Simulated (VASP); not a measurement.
Write the native input for VASP 6.6.1 that does the following.

```yaml
Task: single point
Functional: PBE
Potentials_or_basis: VASP PAW PBE potentials, release 64 (Cr_pv)
Cutoff: 500 eV
k_mesh: 16 × 16 × 16
Occupations: fermi-dirac, width 0.0612256 eV
Spin: no spin polarisation
Dipole_correction: no
Further_INCAR_settings: ALGO = Normal; EDIFF = 1e-06; NBANDS = 12
```

The structure of Cr lies in POSCAR:

```
Cr
1.0
    2.3700129015      0.0000000000      0.0000000000
    0.0000000000      2.3700129015      0.0000000000
    0.0000000000      0.0000000000      2.3700129015
Cr
1
Direct
    0.0000000000      0.0000000000      0.0000000000
```

One way to write it, as run:

INCAR

```
SYSTEM = Cr
PREC     = Accurate       ! precision mode
ENCUT    = 500            ! plane-wave cutoff, eV
EDIFF    = 1E-6           ! SCF threshold, eV
ISMEAR   = -1             ! smearing method
SIGMA    = 0.06122561905347299 ! smearing width, eV
LREAL    = .FALSE.        ! projectors in reciprocal space
LASPH    = .TRUE.         ! aspherical terms in the spheres
NELM     = 120            ! most SCF steps
ALGO     = Normal         ! electronic algorithm
ISIF     = 2              ! what is computed and relaxed
LWAVE    = .FALSE.        ! write WAVECAR
LCHARG   = .FALSE.        ! write CHGCAR
GGA      = PE             ! functional
NBANDS   = 12             ! bands
GGA_COMPAT= .FALSE.
```

KPOINTS

```
regular mesh
0
G
  16 16 16
  0 0 0
```

Potentials or basis: VASP PAW PBE potentials, release 64 (Cr_pv).

The run is started by

```bash
$ cat potpaw_PBE.64/Cr_pv/POTCAR > POTCAR
$ mpirun -np 1 vasp_std > vasp.out
```

It gave:

```json
{
  "Pressure": "-6.9 GPa",
  "Band gap on the k mesh": "zero (band 6 reaches 10.16 eV, above the bottom of band 7 at 8.53 eV)"
}
```

Caveat: the run has no spin polarisation.

Wall time 25 s on 1 thread of Intel Xeon 8259CL, with other jobs on the host, peak memory 0.14 GiB.
